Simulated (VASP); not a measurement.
Input of a VASP 6.6.1 run:

The input POSCAR:

```
Zr
1.0
    3.0537712716      0.0000000000      0.0000000000
    0.0000000000      3.0537712716      0.0000000000
    0.0000000000      0.0000000000      3.0537712716
Zr
1
Direct
    0.0000000000      0.0000000000      0.0000000000
```

Contents of INCAR.step1:

```
PREC     = Accurate       # precision mode
ENCUT    = 550            # plane-wave cutoff, eV
ISMEAR   = -1             # smearing method
SIGMA    = 0.05           # smearing width, eV
LREAL    = False          # projectors in reciprocal space
LASPH    = True           # aspherical terms in the spheres
NELM     = 200            # most SCF steps
ISPIN    = 2              # spin polarisation
MAGMOM   = -0.057         # initial moments
LMAXMIX  = 4              # l up to which the mixer works
NBANDS   = 16             # bands
GGA      = PE             # functional
ALGO     = Normal         # electronic algorithm
EDIFF    = 1E-5           # SCF threshold, eV
LWAVE    = True           # write WAVECAR
LCHARG   = False          # write CHGCAR
GGA_COMPAT= False
```

Contents of INCAR.step2:

```
PREC     = Accurate       # precision mode
ENCUT    = 550            # plane-wave cutoff, eV
EDIFF    = 1E-6           # SCF threshold, eV
ISMEAR   = -1             # smearing method
SIGMA    = 0.05           # smearing width, eV
LREAL    = False          # projectors in reciprocal space
LASPH    = True           # aspherical terms in the spheres
NELM     = 200            # most SCF steps
ALGO     = Normal         # electronic algorithm
ISIF     = 2              # what is computed and relaxed
LWAVE    = False          # write WAVECAR
LCHARG   = True           # write CHGCAR
ISPIN    = 2              # spin polarisation
MAGMOM   = -0.057         # initial moments
LORBIT   = 11             # projections on sites
LMAXMIX  = 4              # l up to which the mixer works
METAGGA  = R2SCAN         # meta-GGA
LMIXTAU  = True         
LELF     = True           # ELF
LVHAR    = True         
NBANDS   = 16             # bands
ISTART   = 1            
GGA_COMPAT= False
```

KPOINTS

```
Automatic mesh
0
Gamma
  18 18 18
```

Potentials or basis: VASP PAW PBE potentials, release 64 (Zr_sv).

Command:

```console
$ cat potpaw_PBE.64/Zr_sv/POTCAR > POTCAR
$ cp INCAR.step1 INCAR
$ mpirun -np 1 vasp_std > vasp.out
$ cp INCAR.step2 INCAR
$ mpirun -np 1 vasp_std > vasp.out
```

**Question.** What does it give for the net moment?

**Answer.** 0.00 μB per cell.

**Question.** What does it give for the band gap on the k mesh?

**Answer.** Zero (filled and empty bands overlap).

**Question.** Predict the pressure.

**Answer.** -7.7 GPa.

Caveat: the cell stands under tension; the PAW data sets were made with another functional, which shifts forces and pressure a little.

The r2SCAN single point behind this took 6.1 min of wall time on one MPI rank of virtual AMD Turin. The host was shared with other jobs, which can slow a run.
